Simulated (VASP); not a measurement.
A run of VASP 6.6.1 is set up as follows.

Contents of INCAR:

```
ALGO     = Normal         # electronic algorithm
EDIFF    = 1E-6           # SCF threshold, eV
ENCUT    = 520            # plane-wave cutoff, eV
GGA      = RP             # functional
ISIF     = 2              # what is computed and relaxed
ISMEAR   = -1             # smearing method
LASPH    = T              # aspherical terms in the spheres
LCHARG   = F              # write CHGCAR
LREAL    = F              # projectors in reciprocal space
LWAVE    = F              # write WAVECAR
NBANDS   = 14             # bands
NELM     = 100            # most SCF steps
PREC     = Accurate       # precision mode
SIGMA    = 0.1            # smearing width, eV
```

File KPOINTS:

```
k-points
0
Gamma
  11 11 6
```

Contents of POSCAR:

```
Na
1.0
    3.9713243042      0.0000000000      0.0000000000
   -1.9856621521      3.4392677341      0.0000000000
    0.0000000000      0.0000000000      6.4855141060
Na
2
Direct
    0.3333333333      0.6666666667      0.2500000000
    0.6666666667      0.3333333333      0.7500000000
```

Potentials or basis: VASP PAW PBE potentials, release 64 (Na_pv).

Launch:

```bash
$ cat potpaw_PBE.64/Na_pv/POTCAR > POTCAR
$ mpirun -np 1 vasp_std > vasp.out
```

What does it give for the pressure?

-0.6 GPa.

What does it give for the band gap on the k mesh?

Zero (bands 7 and 8 overlap by 3.63 eV).

Stress tensor (GPa, compression positive):
```
-0.68  0.00  0.00
 0.00 -0.68  0.00
 0.00  0.00 -0.58
```

Caveat: the PAW data sets were made with another functional, which shifts forces and pressure a little.

Run time: a run of the RPBE single point behind this (2 atoms in its input) took 25 s of wall time on one MPI rank of Intel Xeon 6975P-C (Granite Rapids). The host was shared with other jobs, which can slow a run.
